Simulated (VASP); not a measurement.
# LiH (Fm-3m) in VASP: a series of runs

LiH is run at these levels: LDA; tasks: single point.

Everything below comes from runs of VASP 6.6.1. Logs are shortened: lines on timing, memory, paths and dates and some standing lists are left out, and cuts for length are marked.

## Step 1: The cell of the first run

Symmetry: Fm-3m, No. 225, cubic system. The conventional cell has a = 4.286 Å, b = 4.286 Å, c = 4.286 Å, α = 90.00°, β = 90.00°, γ = 90.00°. Li (site symmetry m-3m) has 6 H at 2.14 Å within 2.8 Å. Within 2.8 Å of H (site symmetry m-3m) lie 6 Li at 2.14 Å.

## Step 2: Single point, LDA

INCAR

```
PREC     = Accurate       # precision mode
ENCUT    = 750            # plane-wave cutoff, eV
EDIFF    = 1E-6           # SCF threshold, eV
ISMEAR   = 0              # smearing method
SIGMA    = 0.1            # smearing width, eV
LREAL    = False          # projectors in reciprocal space
LASPH    = True           # aspherical terms in the spheres
NELM     = 120            # most SCF steps
ALGO     = Normal         # electronic algorithm
ISIF     = 2              # what is computed and relaxed
LWAVE    = False          # write WAVECAR
LCHARG   = True           # write CHGCAR
GGA      = CA             # functional
LELF     = True           # ELF
LVHAR    = True         
NBANDS   = 9              # bands
GGA_COMPAT= False
```

KPOINTS

```
regular mesh
0
Gamma
  8 8 8
```

POSCAR

```
LiH
1.0
    0.0000000000      2.1432329477      2.1432329477
    2.1432329477      0.0000000000      2.1432329477
    2.1432329477      2.1432329477      0.0000000000
Li H
1 1
Direct
    0.0000000000      0.0000000000      0.0000000000
    0.5000000000      0.5000000000      0.5000000000
```

Potentials or basis: VASP PAW LDA potentials, release 64 (Li_sv, H).

Started as:

```
$ cat potpaw_LDA.64/Li_sv/POTCAR potpaw_LDA.64/H/POTCAR > POTCAR
$ mpirun -np 1 vasp_std > vasp.out
```

OUTCAR:

```text
PREC = Accurate
   ENCUT = 750
   EDIFF = 1E-6
   ISMEAR = 0
   LREAL = False
   LASPH = True
   NELM = 120
   ISIF = 2
   GGA = CA

 ion  position               nearest neighbor table
   1  0.000  0.000  0.000-
   2  0.500  0.500  0.500-

  LATTYP: Found a face centered cubic cell.
 ALAT       =     4.2864658954

  Lattice vectors:

 A1 = (   0.0000000000,   2.1432329477,   2.1432329477)
 A2 = (   2.1432329477,   0.0000000000,   2.1432329477)
 A3 = (   2.1432329477,   2.1432329477,   0.0000000000)

Analysis of symmetry for initial positions (statically):
=====================================================================
 Subroutine PRICEL returns:
 Original cell was already a primitive cell.

 Routine SETGRP: Setting up the symmetry group for a
 face centered cubic supercell.

 Subroutine GETGRP returns: Found 48 space group operations
 (whereof 48 operations were pure point group operations)
 out of a pool of 48 trial point group operations.

The static configuration has the point symmetry O_h .

Analysis of symmetry for dynamics (positions and initial velocities):
=====================================================================
 Subroutine PRICEL returns:
 Original cell was already a primitive cell.

 Routine SETGRP: Setting up the symmetry group for a
 face centered cubic supercell.

 Subroutine GETGRP returns: Found 48 space group operations
 (whereof 48 operations were pure point group operations)
 out of a pool of 48 trial point group operations.

The dynamic configuration has the point symmetry O_h .

 Subroutine INISYM returns: Found 48 space group operations
 (whereof 48 operations are pure point group operations),
 and found     1 'primitive' translations

----------------------------------------------------------------------------------------

                                     Primitive cell

  volume of cell :      19.6897

  direct lattice vectors                    reciprocal lattice vectors
     0.000000000  2.143232948  2.143232948    -0.233292420  0.233292420  0.233292420
     2.143232948  0.000000000  2.143232948     0.233292420 -0.233292420  0.233292420
     2.143232948  2.143232948  0.000000000     0.233292420  0.233292420 -0.233292420

  length of vectors
     3.030989102  3.030989102  3.030989102     0.404074324  0.404074324  0.404074324

  position of ions in fractional coordinates (direct lattice)
     0.000000000  0.000000000  0.000000000
     0.500000000  0.500000000  0.500000000

  ion indices of the primitive-cell ions
   primitive index   ion index
                 1           1
                 2           2

----------------------------------------------------------------------------------------

 KPOINTS: regular mesh

Automatic generation of k-mesh.
 Grid dimensions read from file:
 generate k-points for:    8    8    8

 Generating k-lattice:

  Cartesian coordinates                     Fractional coordinates (reciprocal lattice)
    -0.029161552  0.029161552  0.029161552     0.125000000  0.000000000  0.000000000
     0.029161552 -0.029161552  0.029161552     0.000000000  0.125000000  0.000000000
     0.029161552  0.029161552 -0.029161552     0.000000000  0.000000000  0.125000000

  Length of vectors
     0.050509290  0.050509290  0.050509290

  Shift w.r.t. Gamma in fractional coordinates (k-lattice)
     0.000000000  0.000000000  0.000000000

 Subroutine IBZKPT returns following result:
 ===========================================

 Found     29 irreducible k-points:

 Following reciprocal coordinates:
            Coordinates               Weight
  0.000000  0.000000  0.000000      1.000000
  0.125000  0.000000  0.000000      8.000000
  0.250000  0.000000  0.000000      8.000000
  0.375000  0.000000  0.000000      8.000000
  0.500000  0.000000  0.000000      4.000000
  0.125000  0.125000  0.000000      6.000000
[... 16 lines left out ...]
  0.500000  0.250000  0.125000     48.000000
 -0.375000  0.250000  0.125000     24.000000
 [... further k-points ...]
   k-points           NKPTS =     29   k-points in BZ     NKDIM =     29   number of bands    NBANDS=      9
   number of dos      NEDOS =    301   number of ions     NIONS =      2
   total plane-waves  NPLWV =  21952
   dimension x,y,z NGX =    28 NGY =   28 NGZ =   28
   dimension x,y,z NGXF=    56 NGYF=   56 NGZF=   56
   ions per type =               1   1
   NGX,Y,Z   is equivalent  to a cutoff of  15.36, 15.36, 15.36 a.u.
   NGXF,Y,Z  is equivalent  to a cutoff of  30.72, 30.72, 30.72 a.u.
 SYSTEM =  unknown system
   PREC   = accura    normal or accurate (medium, high low for compatibility)
   ISTART =      0    job   : 0-new  1-cont  2-samecut
   ICHARG =      2    charge: 1-file 2-atom 10-const
   ISPIN  =      1    spin polarized calculation?
   LNONCOLLINEAR =      F non collinear calculations
   LSORBIT =      F    spin-orbit coupling
   LASPH  =      T    aspherical Exc in radial PAW
   ENCUT  =  750.0 eV  55.12 Ry    7.42 a.u.   6.77  6.77  6.77*2*pi/ulx,y,z
   NELM   =    120;   NELMIN=  2; NELMDL= -5     # of ELM steps
   EDIFF  = 0.1E-05   stopping-criterion for ELM
   LREAL  =      F    real-space projection
   EDIFFG = 0.1E-04   stopping-criterion for IOM
   NSW    =      0    number of steps for IOM
   IBRION =     -1    ionic relax: 0-MD 1-quasi-New 2-CG
   NFREE  =      0    steps in history (QN), initial steepest desc. (CG)
   ISIF   =      2    stress and relaxation
   ISYM   =      2    0-nonsym 1-usesym 2-fastsym
   POTIM  = 0.5000    time-step for ionic-motion
   TEBEG  =    0.0;   TEEND  =   0.0 temperature during run
   PSTRESS=    0.0 pullay stress
   NELECT =       4.0000    total number of electrons
   NUPDOWN=      -1.0000    fix difference up-down
   EMIN   =  10.00;   EMAX   =-10.00  energy-range for DOS
   EFERMI =   0.00;   METHOD = LEGACY
   ISMEAR =     0;   SIGMA  =   0.10  broadening in eV -4-tet -1-fermi 0-gaus
   EFERMI_NEDOS =   21; number of points for ismear=-14 and -15
   IALGO  =     38    algorithm
   IMIX   =      4    mixing-type and parameters
     AMIX     =   0.40;   BMIX     =  1.00
     AMIX_MAG =   1.60;   BMIX_MAG =  1.00
  volume/ion in A,a.u.               =       9.84        66.44
  Fermi-wavevector in a.u.,A,eV,Ry     =   0.962385  1.818644 12.601507  0.926185
  Thomas-Fermi vector in A             =   2.091839
   LORBIT       =      0    0 simple, 1 ext, 2 COOP (PROOUT), +10 PAW based schemes
   GGA     = CA    functional components
   LHFCALC =     F    Hartree Fock is set to
   AEXX    =    0.0000 exact exchange contribution
   IVDW    =     0    specifies the selected vdW correction
   LEPSILON=     F    determine dielectric tensor
   LRPA    =     F    only Hartree local field effects (RPA)
 non-spin polarized calculation
 Gauss-broadening in eV      SIGMA  =   0.10
  energy-cutoff  :      750.00
  volume of cell :       19.69
 maximum number of plane-waves:       941
   NGX = 13   NGY = 13   NGZ = 13

 number of electron       4.0000000 magnetization

 Free energy of the ion-electron system (eV)
  ---------------------------------------------------
  ext. energy  EPLUGINS =         0.00000000
  ---------------------------------------------------
  free energy    TOTEN  =        -6.36782311 eV

  energy without entropy =       -6.36782311  energy(sigma->0) =       -6.36782311

 E-fermi :  -0.2266     XC(G=0):  -8.1667

 val. band max:       -0.6753524789   @ k =   0.5000   0.5000   0.0000
 cond. band min:       2.0836384521   @ k =   0.5000   0.5000   0.0000
 fundamental gap:      2.7589909310
 Fermi energy:        -0.2265856113

 k-point     1 :       0.0000    0.0000    0.0000
  band No.  band energies     occupation
      1     -44.3514      2.00000
      2      -5.5058      2.00000
      3      13.0196      0.00000
      4      14.8425      0.00000
      5      14.8425      0.00000
      6      14.8425      0.00000
      7      19.3023      0.00000
      8      19.3023      0.00000
      9      19.3023      0.00000

 k-point     2 :       0.1250    0.0000    0.0000
  band No.  band energies     occupation
      1     -44.3479      2.00000
      2      -5.2506      2.00000
      3      11.2792      0.00000
      4      13.6753      0.00000
      5      14.3979      0.00000
      6      14.3979      0.00000
      7      18.8345      0.00000
      8      20.2582      0.00000
      9      20.2582      0.00000

 k-point     3 :       0.2500    0.0000    0.0000
  band No.  band energies     occupation
      1     -44.3394      2.00000
      2      -4.5198      2.00000
      3       7.7609      0.00000
      4      12.3971      0.00000
      5      13.8089      0.00000
      6      13.8089      0.00000
      7      18.8499      0.00000
      8      18.8499      0.00000
      9      19.9733      0.00000

 k-point     4 :       0.3750    0.0000    0.0000
  band No.  band energies     occupation
      1     -44.3310      2.00000
      2      -3.4984      2.00000
      3       4.7939      0.00000
      4      11.5296      0.00000
      5      13.5965      0.00000
      6      13.5965      0.00000
      7      16.9898      0.00000
      8      16.9898      0.00000
      9      21.7360      0.00000
[... 205 lines left out ...]
 k-point    22 :       0.3750    0.2500    0.1250
  band No.  band energies     occupation
      1     -44.3332      2.00000
      2      -3.8222      2.00000
      3       7.6221      0.00000
      4       8.4635      0.00000
      5      11.7056      0.00000
      6      14.4810      0.00000
      7      17.1151      0.00000
      8      20.2492      0.00000
      9      23.3689      0.00000

 k-point    23 :       0.5000    0.2500    0.1250
  band No.  band energies     occupation
      1     -44.3265      2.00000
      2      -2.7573      2.00000
      3       5.0624      0.00000
      4       7.3975      0.00000
      5      11.0416      0.00000
      6      13.8616      0.00000
      7      18.9527      0.00000
      8      20.6809      0.00000
      9      22.9784      0.00000

 k-point    24 :      -0.3750    0.2500    0.1250
  band No.  band energies     occupation
      1     -44.3237      2.00000
      2      -2.1024      2.00000
      3       3.7682      0.00000
      4       7.1528      0.00000
      5      10.7868      0.00000
      6      13.5524      0.00000
      7      19.5092      0.00000
      8      22.1530      0.00000
      9      23.2295      0.00000

 [... further k-points ...]

------------------------ aborting loop because EDIFF is reached ----------------------------------------

  FORCE on cell =-STRESS in cart. coord.  units (eV):
  Direction    XX          YY          ZZ          XY          YZ          ZX
  --------------------------------------------------------------------------------------
  -------------------------------------------------------------------------------------
  Total       -0.8811196     -0.8811196     -0.8811196      0.0000000      0.0000000     -0.0000000
  in kB      -71.6980436    -71.6980436    -71.6980436      0.0000000      0.0000000     -0.0000000
  external PRESSURE =     -71.6980436 kB  Pullay stress =       0.0000000 kB

 VOLUME and BASIS-vectors are now :
 -----------------------------------------------------------------------------
  energy-cutoff  :      750.00
  volume of cell :       19.69
      direct lattice vectors                 reciprocal lattice vectors
     0.000000000  2.143232948  2.143232948    -0.233292420  0.233292420  0.233292420
     2.143232948  0.000000000  2.143232948     0.233292420 -0.233292420  0.233292420
     2.143232948  2.143232948  0.000000000     0.233292420  0.233292420 -0.233292420

 POSITION                                       TOTAL-FORCE (eV/Angst)
 -----------------------------------------------------------------------------------
      0.00000      0.00000      0.00000         0.000000      0.000000     -0.000000
      2.14323      2.14323      2.14323        -0.000000     -0.000000      0.000000
 -----------------------------------------------------------------------------------
    total drift:                                0.000000      0.000000      0.000000

  FREE ENERGIE OF THE ION-ELECTRON SYSTEM (eV)
  ---------------------------------------------------
  free  energy   TOTEN  =        -6.3678231061 eV

  energy  without entropy=       -6.3678231061  energy(sigma->0) =       -6.36782311
```

Run time: 10 s. Hardware: 1 thread of Intel Xeon 8259CL, shared host; peak memory 0.13 GiB.

What came out:

```
Free energy            : -6.3678 eV
Pressure               : -7.2 GPa
Band gap on the k mesh : 2.76 eV, direct
```

(Part 1 of 2 ends here.)
